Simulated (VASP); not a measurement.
## SrBeF4: single point with LDA

SrBeF4:

```xyz
12
Lattice="0.0000 5.5487 0.0000 5.5487 0.0000 0.0000 2.7744 2.7744 -5.3404" Properties=species:S:1:pos:R:3 pbc="T T T"
Be   -0.0565   -0.2869   -0.0526
Be    2.9336    2.5543    0.0742
F     5.0442    4.7313   -3.9876
F     1.7389    4.1456   -0.9915
F     6.7815    6.0796   -4.2763
F     3.4820    1.8479   -1.1041
F     3.9569    7.5610   -4.1004
F     0.5888    1.0701   -0.7707
F     7.1217    3.1377   -4.0295
F     5.1573    4.3691   -1.2685
Sr    2.7496    5.4304   -2.4971
Sr    5.4258    2.7084   -2.8168
```

```json
{"Program": "VASP 6.6.1", "Task": "single point", "Functional": "LDA", "Potentials or basis": "VASP PAW LDA potentials, release 64 (Be, F, Sr_sv)", "Cutoff": "520 eV", "k mesh": "3 × 3 × 3", "Occupations": "fermi-dirac, width 0.05 eV", "Spin": "no spin polarisation"}
```

```json
{
 "Pressure": "-4.0 GPa",
 "Largest force": "3.748 eV/Å",
 "Band gap on the k mesh": "5.36 eV (least direct gap 5.37 eV)"
}
```

Forces in eV/Å, atoms in the order of the input:
```
Be   1.538  1.015  0.546
Be   0.366  0.709  1.835
F   -1.437  0.077 -0.782
F    2.180 -1.477  0.109
F    0.107  0.374 -0.850
F   -0.409 -0.051 -0.291
F   -3.261 -0.731 -1.697
F   -0.496 -1.020  0.201
F    2.669  0.002 -2.137
F   -2.459  1.274  1.084
Sr   0.085  0.330 -0.608
Sr   1.117 -0.503  2.590
```

Stress tensor (GPa, compression positive):
```
  1.70   2.74   0.17
  2.74  -3.68   1.33
  0.17   1.33 -10.16
```

Levels at points of the mesh, in eV from the valence-band top:
```csv
k point,band 36,band 37,band 38,band 39,band 40,band 41,band 42,band 43,band 44,band 45
"(0.00, 0.00, 0.00)",-0.69,-0.54,-0.41,-0.18,-0.01,5.36,6.98,7.84,8.38,8.68
```

It took 2.5 min on 1 thread of AMD EPYC (Zen 3), with other jobs on the host, peak memory 0.25 GiB.

Caveat: the k points lie up to 0.43 Å⁻¹ apart; forces of over 1 eV/Å act on the atoms, so gaps and moduli don't describe the material at rest. A k mesh can miss the band edges.
